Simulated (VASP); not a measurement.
Set up this calculation in VASP 6.6.1, as the native input.

- Task: G0W0 quasiparticle levels
- Functional: r2SCAN
- Potentials or basis: VASP PAW PBE potentials, release 64 (Na_sv_GW, H_GW)
- Cutoff: 500 eV
- k mesh: 4 × 4 × 4
- Occupations: gaussian, width 0.01 eV
- Spin: no spin polarisation
- Dipole correction: no
- GW scheme: G0W0
- GW iterations: 1
- Cutoff of the response function: 200
- Frequency points: 96
- Empty bands: 30
- Further INCAR settings: ALGO = EVGW0; EDIFF = 1e-08; NBANDS = 35

Crystal: NaH.

```
CELL_PARAMETERS angstrom
0.00000 2.59692 2.59692
2.59692 0.00000 2.59692
2.59692 2.59692 0.00000
ATOMIC_POSITIONS crystal
Na 0.00000 0.00000 0.00000
H 0.25000 0.25000 0.25000
```

One way to write it, as run:

POSCAR

```
NaH
1.0
    0.0000000000      2.5969210614      2.5969210614
    2.5969210614      0.0000000000      2.5969210614
    2.5969210614      2.5969210614      0.0000000000
Na H
1 1
Direct
    0.0000000000      0.0000000000      0.0000000000
    0.2500000000      0.2500000000      0.2500000000
```

INCAR.step1

```
SYSTEM = NaH
PREC = Accurate
ENCUT = 500
EDIFF = 1E-8
ISMEAR = 0
SIGMA = 0.01
LREAL = .False.
LASPH = .True.
NELM = 80
ALGO = Normal
LWAVE = .True.
LCHARG = .False.
METAGGA = R2SCAN
LMIXTAU = .True.
```

INCAR.step2

```
SYSTEM = NaH
PREC = Accurate
ENCUT = 500
EDIFF = 1E-8
ISMEAR = 0
SIGMA = 0.01
LREAL = .False.
LASPH = .True.
NELM = 1
ALGO = Exact
LWAVE = .True.
LCHARG = .False.
METAGGA = R2SCAN
LMIXTAU = .True.
NBANDS = 35
LOPTICS = .True.
ISTART = 1
```

INCAR.step3

```
SYSTEM = NaH
PREC = Accurate
ENCUT = 500
EDIFF = 1E-8
ISMEAR = 0
SIGMA = 0.01
LREAL = .False.
LASPH = .True.
ALGO = EVGW0
LWAVE = .False.
LCHARG = .False.
METAGGA = R2SCAN
LMIXTAU = .True.
NELMGW = 1
NBANDS = 35
ENCUTGW = 200.0
NOMEGA = 96
PRECFOCK = Fast
ISTART = 1
NBANDSGW = 13
OMEGAMAX = 20
```

KPOINTS

```
regular mesh
0
Gamma
  4 4 4
  0 0 0
```

Potentials or basis: VASP PAW PBE potentials, release 64 (Na_sv_GW, H_GW).

Run with:

```bash
$ cat potpaw_PBE.64/Na_sv_GW/POTCAR potpaw_PBE.64/H_GW/POTCAR > POTCAR
$ cp INCAR.step1 INCAR
$ mpirun -np 1 vasp_std > vasp.out
$ cp INCAR.step2 INCAR
$ mpirun -np 1 vasp_std > vasp.out
$ cp INCAR.step3 INCAR
$ mpirun -np 1 vasp_std > vasp.out
```

Results of the run:

```yaml
Quasiparticle_gap: 6.10 eV
Least_direct_quasiparticle_gap: 6.84 eV
Band_gap_of_the_starting_levels_on_the_mesh: 3.98 eV
Least_direct_gap_of_the_starting_levels_on_the_mesh: 4.71 eV
```

Caveat: the k points lie up to 0.52 Å⁻¹ apart; bands, screening cutoff and mesh are small and nothing is extrapolated, so the quasiparticle values aren't converged; the structure was generated, so it needn't be the stable form of NaH.

It took 56 s on 1 thread of Intel(R) Xeon(R) 6975P-C (Granite Rapids), with other jobs on the host, peak memory 0.35 GiB.
